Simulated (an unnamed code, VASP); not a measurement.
## One calculation of ZnS, two programs

File POSCAR:

```
ZnS
1.0
    3.8067217473      0.0000000000      0.0000000000
   -1.9033608736      3.2967177383      0.0000000000
    0.0000000000      0.0000000000      6.2457351521
Zn S
2 2
Direct
    0.2742273584      0.6666666667      0.0414126533
    0.6666666667      0.3333333333      0.5053880710
    0.3333333333      0.6666666667      0.3796119290
    0.6666666667      0.3333333333      0.8796119290
```

The input INCAR.step1:

```
SYSTEM = ZnS
ALGO = Normal
EDIFF = 1E-4
ENCUT = 520
GGA = PE
ISMEAR = 0
LASPH = .TRUE.
LCHARG = .FALSE.
LREAL = .FALSE.
LWAVE = .TRUE.
NBANDS = 26
NELM = 60
PREC = Accurate
SIGMA = 0.05
```

Contents of INCAR.step2:

```
SYSTEM = ZnS
ALGO = Normal
EDIFF = 1E-6
ENCUT = 520
ISIF = 2
ISMEAR = 0
ISTART = 1
LASPH = .TRUE.
LCHARG = .FALSE.
LMIXTAU = .TRUE.
LREAL = .FALSE.
LWAVE = .FALSE.
METAGGA = R2SCAN
NBANDS = 26
NELM = 60
PREC = Accurate
SIGMA = 0.05
```

KPOINTS

```
k-points
0
G
  6 6 4
  0 0 0
```

Input for the unnamed code:

```yaml
crystal:
  lattice:
    - [3.8067217473, 0.0, 0.0]
    - [-1.9033608736, 3.2967177383, 0.0]
    - [0.0, 0.0, 6.2457351521]
  atoms:
    - { symbol: Zn, position: [0.2742273584, 0.6666666667, 0.0414126533] }
    - { symbol: Zn, position: [0.6666666667, 0.3333333333, 0.505388071] }
    - { symbol: S, position: [0.3333333333, 0.6666666667, 0.379611929] }
    - { symbol: S, position: [0.6666666667, 0.3333333333, 0.879611929] }
basis:
  ecutwfc: 500
kpoints:
  mp_grid: { grid: [6, 6, 4] }
hamiltonian:
  xc: r2scan
scf:
  occupations: { method: gaussian, width: 0.05 }
output:
  forces: true
  stress: true
  eigenvalues: true
```

Alike in both runs: task single point; functional r2SCAN; k mesh 6 × 6 × 4; occupations gaussian, width 0.05 eV; no spin polarisation.

|  | VASP | unnamed code |
| --- | --- | --- |
| version | VASP 6.6.1 | unnamed code |
| potentials or method | VASP PAW PBE potentials, release 64 (Zn, S) | scalar-relativistic, plane waves, PAW |
| plane-wave cutoff (eV) | 520 | 500 |
| valence electrons in the cell | 36 | 36 |

|  | VASP | unnamed code | unnamed code less VASP |
| --- | --- | --- | --- |
| gap on the k mesh at the Fermi level (eV) | 2.44 | 2.43 | -0.004 |
| least direct gap on the mesh (eV) | 2.44 | 2.43 | -0.004 |
| pressure (GPa) | 1.7 | 1.6 | -0.12 |
| traceless stress, the component that is largest in VASP (GPa) | 4.01 | 3.96 | -0.043 |
| rms of the force components (eV/Å) | 0.885 | 0.873 | -0.0120 |

VASP's potentials were made for PBE, not for r2SCAN. Atom by atom the forces differ by 0.012 eV/Å (rms over components).

Cost of the runs:

|  | unnamed code | VASP |
| --- | --- | --- |
| wall time | 18 s | not given |
| run on | 2 threads | 1 core |
| processor | Arm Neoverse V2 | virtual AMD Turin |
| launch command | `dft run input.yaml --threads 2 --pin off --max-ram 5120MiB --backend cpu --events-out ev --progress --plain --runs-dir out` | `mpirun -np 1 vasp_std > vasp.out` |

Each time is that of a single run on a host shared with other jobs, which can slow it. A time includes anything else that the run computed. The unnamed code was a development build. These times show the scale of the cost.
